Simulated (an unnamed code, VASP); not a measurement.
# Hf: VASP beside the unnamed code

The input POSCAR:

```
Hf
1.0
    0.0000000000      3.2774408763      3.2774408763
    3.2774408763      0.0000000000      3.2774408763
    3.2774408763      3.2774408763      0.0000000000
Hf
2
Direct
    0.1250000000      0.1250000000      0.1250000000
    0.8750000000      0.8750000000      0.8750000000
```

INCAR.step1

```
PREC = Accurate
ENCUT = 520
ISMEAR = -1
SIGMA = 0.1
LREAL = False
LASPH = True
NELM = 100
NBANDS = 17
GGA = PE
ALGO = Normal
EDIFF = 1E-4
LWAVE = True
LCHARG = False
```

File INCAR.step2:

```
PREC = Accurate
ENCUT = 520
EDIFF = 1E-6
ISMEAR = -1
SIGMA = 0.1
LREAL = False
LASPH = True
NELM = 100
ALGO = Normal
ISIF = 2
LWAVE = False
LCHARG = True
METAGGA = R2SCAN
LMIXTAU = True
LELF = True
LVHAR = True
NBANDS = 17
ISTART = 1
```

File KPOINTS:

```
regular mesh
0
Gamma
  10 10 10
```

Input for the unnamed code:

```yaml
crystal:
  lattice:
    - [0.0, 3.2774408763, 3.2774408763]
    - [3.2774408763, 0.0, 3.2774408763]
    - [3.2774408763, 3.2774408763, 0.0]
  atoms:
    - { symbol: Hf, position: [0.125, 0.125, 0.125] }
    - { symbol: Hf, position: [0.875, 0.875, 0.875] }
hamiltonian:
  xc: r2scan
  pseudopotentials:
    kind: paw
    paw:
      Hf: "pseudopotentials/Hf.paw"
basis:
  ecutwfc: 500
  fft_grid_basis: typed
kpoints:
  mp_grid: { grid: [10, 10, 10], shift: [0, 0, 0] }
magnetization:
  spin_polarized: false
scf:
  occupations: { method: fermi_dirac, width: 0.1 }
  lower_state_search: "off"
output:
  stress: true
```

Alike in both runs: task single point; functional r2SCAN; k mesh 10 × 10 × 10; occupations fermi-dirac, width 0.1 eV; no spin polarisation.

```csv
,VASP,unnamed code
version,VASP 6.6.1,unnamed code
potentials or method,"VASP PAW PBE potentials, release 64 (Hf_pv)","plane waves (500 eV) with PAW, scalar-relativistic"
plane-wave cutoff (eV),520,500
valence electrons in the cell,20,52
```

|  | VASP | unnamed code | unnamed code less VASP |
| --- | --- | --- | --- |
| pressure (GPa) | -1.1 | -0.9 | +0.12 |

VASP's potentials were made for PBE, not for r2SCAN. VASP's potentials hold 20 valence electrons a cell and the unnamed code's 52, so a difference there can come from the potentials and not from the codes.

Spin-orbit coupling is off throughout.

How long it took:

- unnamed code: 16 s of wall time on 1 thread of an Intel Xeon Platinum 8259CL (Skylake/Cascade Lake), started by `dft run input.yaml --threads 1 --pin off --max-ram 3584MiB --backend cpu --events-out ev --progress --plain --runs-dir out`.

Each run was timed once on a host shared with other jobs, which can slow it. A time includes anything else that the run computed. The unnamed code was a development build. These times show the scale of the cost.
